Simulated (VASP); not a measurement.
# Al2Cu (I4/mcm) in VASP: a series of runs

Aim: see how the results for Al2Cu move with the level of theory and the settings. Levels: RPBE, PBE. Tasks: single point.

Program: VASP 6.6.1. These are calculated values, not measurements. Logs are shortened: lines on timing, memory, paths and dates and some standing lists are left out, and cuts for length are marked.

## (1) The cell of the first run

It takes space group I4/mcm (No. 140, tetragonal). The conventional cell has a = 5.871 Å, b = 5.871 Å, c = 4.810 Å, α = 90.00°, β = 90.00°, γ = 90.00°. Within 3.3 Å of Al (site symmetry m2m) lie 4 Cu at 2.52 Å and 11 Al at 2.64 to 3.12 Å. Within 3.2 Å of Cu (site symmetry 422) lie 2 Cu at 2.40 Å and 8 Al at 2.52 Å.

## (2) Single point, RPBE

Input file INCAR:

```
SYSTEM = Al2Cu
PREC = Accurate
ENCUT = 600
EDIFF = 1E-6
ISMEAR = 0
SIGMA = 0.15
LREAL = .False.
LASPH = .True.
NELM = 120
ALGO = Normal
ISIF = 2
LWAVE = .False.
LCHARG = .False.
GGA = RP
NBANDS = 26
GGA_COMPAT = .False.
```

Input file KPOINTS:

```
Automatic mesh
0
Gamma
  12 12 12
  0 0 0
```

Input file POSCAR:

```
Al2Cu
1.0
   -2.9354032152      2.9354032152      2.4049931884
    2.9354032152     -2.9354032152      2.4049931884
    2.9354032152      2.9354032152     -2.4049931884
Al Cu
4 2
Direct
    0.1587211842      0.6587211842      0.8174423684
    0.6587211842      0.8412788158      0.5000000000
    0.8412788158      0.3412788158      0.1825576316
    0.3412788158      0.1587211842      0.5000000000
    0.7500000000      0.7500000000      0.0000000000
    0.2500000000      0.2500000000      0.0000000000
```

Potentials or basis: VASP PAW PBE potentials, release 64 (Al, Cu).

Run with:

```sh
> cat potpaw_PBE.64/Al/POTCAR potpaw_PBE.64/Cu/POTCAR > POTCAR
> mpirun -np 1 vasp_std > vasp.out
```

OUTCAR:

```text
SYSTEM = Al2Cu
   PREC = Accurate
   ENCUT = 600
   EDIFF = 1E-6
   ISMEAR = 0
   LREAL = .False.
   LASPH = .True.
   NELM = 120
   ISIF = 2
   GGA = RP

 ion  position               nearest neighbor table
   1  0.159  0.659  0.817-   5 2.52   6 2.52   5 2.52   6 2.52   3 2.64   3 2.84   3 2.84   2 3.04
                             4 3.04   4 3.04   2 3.04   2 3.12   4 3.12   4 3.12   2 3.12
   2  0.659  0.841  0.500-   6 2.52   5 2.52   5 2.52   6 2.52   4 2.64   4 2.84   4 2.84   1 3.04
                             3 3.04   1 3.04   3 3.04   1 3.12   3 3.12   3 3.12   1 3.12
   3  0.841  0.341  0.183-   5 2.52   6 2.52   5 2.52   6 2.52   1 2.64   1 2.84   1 2.84   4 3.04
                             2 3.04   2 3.04   4 3.04   4 3.12   2 3.12   4 3.12   2 3.12
   4  0.341  0.159  0.500-   5 2.52   6 2.52   6 2.52   5 2.52   2 2.64   2 2.84   2 2.84   1 3.04
                             3 3.04   1 3.04   3 3.04   1 3.12   3 3.12   1 3.12   3 3.12
   5  0.750  0.750  0.000-   6 2.40   6 2.40   1 2.52   3 2.52   1 2.52   3 2.52   2 2.52   4 2.52
                             4 2.52   2 2.52
   6  0.250  0.250  0.000-   5 2.40   5 2.40   1 2.52   3 2.52   1 2.52   3 2.52   4 2.52   4 2.52
                             2 2.52   2 2.52

  LATTYP: Found a body centered tetragonal cell.
 ALAT       =     5.8708064304
 C/A-ratio  =     0.8193059052

  Lattice vectors:

 A1 = (  -2.9354032152,   2.9354032152,   2.4049931884)
 A2 = (   2.9354032152,  -2.9354032152,   2.4049931884)
 A3 = (   2.9354032152,   2.9354032152,  -2.4049931884)

Analysis of symmetry for initial positions (statically):
=====================================================================
 Subroutine PRICEL returns:
 Original cell was already a primitive cell.

 Routine SETGRP: Setting up the symmetry group for a
 body centered tetragonal supercell.

 Subroutine GETGRP returns: Found 16 space group operations
 (whereof  8 operations were pure point group operations)
 out of a pool of 16 trial point group operations.

The static configuration has the point symmetry C_4h.
 The point group associated with its full space group is D_4h.

Analysis of symmetry for dynamics (positions and initial velocities):
=====================================================================
 Subroutine PRICEL returns:
 Original cell was already a primitive cell.

 Routine SETGRP: Setting up the symmetry group for a
 body centered tetragonal supercell.

 Subroutine GETGRP returns: Found 16 space group operations
 (whereof  8 operations were pure point group operations)
 out of a pool of 16 trial point group operations.

The dynamic configuration has the point symmetry C_4h.
[... 114 lines left out ...]
   ISIF   =      2    stress and relaxation
   ISYM   =      2    0-nonsym 1-usesym 2-fastsym
   POTIM  = 0.5000    time-step for ionic-motion
   TEBEG  =    0.0;   TEEND  =   0.0 temperature during run
   PSTRESS=    0.0 pullay stress
   NELECT =      34.0000    total number of electrons
   NUPDOWN=      -1.0000    fix difference up-down
   EMIN   =  10.00;   EMAX   =-10.00  energy-range for DOS
   EFERMI =   0.00;   METHOD = LEGACY
   ISMEAR =     0;   SIGMA  =   0.15  broadening in eV -4-tet -1-fermi 0-gaus
   EFERMI_NEDOS =   21; number of points for ismear=-14 and -15
   IALGO  =     38    algorithm
   IMIX   =      4    mixing-type and parameters
     AMIX     =   0.40;   BMIX     =  1.00
     AMIX_MAG =   1.60;   BMIX_MAG =  1.00
  volume/ion in A,a.u.               =      13.82        93.23
  Fermi-wavevector in a.u.,A,eV,Ry     =   1.216367  2.298601 20.130486  1.479549
  Thomas-Fermi vector in A             =   2.351723
   LORBIT       =      0    0 simple, 1 ext, 2 COOP (PROOUT), +10 PAW based schemes
   GGA     = RP    functional components
   LHFCALC =     F    Hartree Fock is set to
   AEXX    =    0.0000 exact exchange contribution
   IVDW    =     0    specifies the selected vdW correction
   LEPSILON=     F    determine dielectric tensor
   LRPA    =     F    only Hartree local field effects (RPA)
 non-spin polarized calculation
 Gauss-broadening in eV      SIGMA  =   0.15
  energy-cutoff  :      600.00
  volume of cell :       82.89
 maximum number of plane-waves:      2803
 NGX is ok and might be reduce to    40

 number of electron      34.0000020 magnetization

 Free energy of the ion-electron system (eV)
  ---------------------------------------------------
  ext. energy  EPLUGINS =         0.00000000
  ---------------------------------------------------
  free energy    TOTEN  =       -21.11549095 eV

  energy without entropy =      -21.09238087  energy(sigma->0) =      -21.10393591

 E-fermi :   8.9421     XC(G=0): -11.1046

 val. band max:        8.9365256903   @ k =   0.0833   0.0833   0.0000
 cond. band min:       8.9432949035   @ k =   0.3333   0.2500   0.0000
 fundamental gap:      0.0067692132
 Fermi energy:         8.9421491804

 k-point     1 :       0.0000    0.0000    0.0000
  band No.  band energies     occupation
      1      -2.3528      2.00000
      2       3.3117      2.00000
      3       3.4596      2.00000
      4       3.4596      2.00000
      5       3.5382      2.00000
      6       4.4661      2.00000
[... 685 lines left out ...]
     25      15.1896      0.00000
     26      16.4645      0.00000

 [... further k-points ...]

------------------------ aborting loop because EDIFF is reached ----------------------------------------

  FORCE on cell =-STRESS in cart. coord.  units (eV):
  Direction    XX          YY          ZZ          XY          YZ          ZX
  --------------------------------------------------------------------------------------
  -------------------------------------------------------------------------------------
  Total        6.6729482      6.6729482      5.2740088      0.0000000     -0.0000000      0.0000000
  in kB      128.9789871    128.9789871    101.9393962      0.0000000     -0.0000000      0.0000000
  external PRESSURE =     119.9657901 kB  Pullay stress =       0.0000000 kB

 VOLUME and BASIS-vectors are now :
 -----------------------------------------------------------------------------
  energy-cutoff  :      600.00
  volume of cell :       82.89
      direct lattice vectors                 reciprocal lattice vectors
    -2.935403215  2.935403215  2.404993188     0.000000000  0.170334350  0.207900797
     2.935403215 -2.935403215  2.404993188     0.170334350  0.000000000  0.207900797
     2.935403215  2.935403215 -2.404993188     0.170334350  0.170334350  0.000000000

 POSITION                                       TOTAL-FORCE (eV/Angst)
 -----------------------------------------------------------------------------------
      3.86722      0.93182     -0.00000        -0.031203     -0.031203     -0.000000
      2.00358      0.93182      2.40499         0.031203     -0.031203      0.000000
     -0.93182      2.00358      2.40499         0.031203      0.031203      0.000000
      0.93182      2.00358      0.00000        -0.031203      0.031203      0.000000
      0.00000      0.00000      3.60749         0.000000     -0.000000      0.000000
      0.00000      0.00000      1.20250         0.000000     -0.000000      0.000000
 -----------------------------------------------------------------------------------
    total drift:                               -0.000000     -0.000000      0.000000

  FREE ENERGIE OF THE ION-ELECTRON SYSTEM (eV)
  ---------------------------------------------------
  free  energy   TOTEN  =       -21.1154909500 eV

  energy  without entropy=      -21.0923808688  energy(sigma->0) =      -21.10393591
```

stdout:

```text
POSCAR found type information on POSCAR AlCu
 POSCAR found :  2 types and       6 ions
 scaLAPACK will be used
 -----------------------------------------------------------------------------
|                                                                             |
|                                                                             |
|     You enforced a specific xc type in the INCAR file but a different       |
|     I HOPE YOU KNOW WHAT YOU ARE DOING!                                     |
|                                                                             |
 -----------------------------------------------------------------------------

 LDA part: xc-table for (Slater+PW92), standard interpolation
 POSCAR, INCAR and KPOINTS ok, starting setup
 FFT: planning ... GRIDC
 FFT: planning ... GRID_SOFT
 FFT: planning ... GRID
 WAVECAR not read
 entering main loop
```

It took 9.9 min on 1 thread of Oxide Virtual Turin-like, shared host; peak memory 0.46 GiB.

Results:

| Item | Value |
| --- | --- |
| Free energy | -21.1155 eV |
| Pressure | 12.0 GPa |
| Largest force | 0.044 eV/Å |
| Band gap on the k mesh | zero (bands 17 and 18 overlap by 4.45 eV) |

Forces in eV/Å, atoms in the order of the input:
```
Al  -0.031 -0.031  0.000
Al   0.031 -0.031  0.000
Al   0.031  0.031  0.000
Al  -0.031  0.031  0.000
Cu   0.000  0.000  0.000
Cu   0.000  0.000  0.000
```

Stress tensor (GPa, compression positive):
```
12.90  0.00  0.00
 0.00 12.90  0.00
 0.00  0.00 10.19
```

Caveat: the cell stands under pressure; the PAW data sets were made with another functional, which shifts forces and pressure a little.

(Part 1 of 2 ends here.)
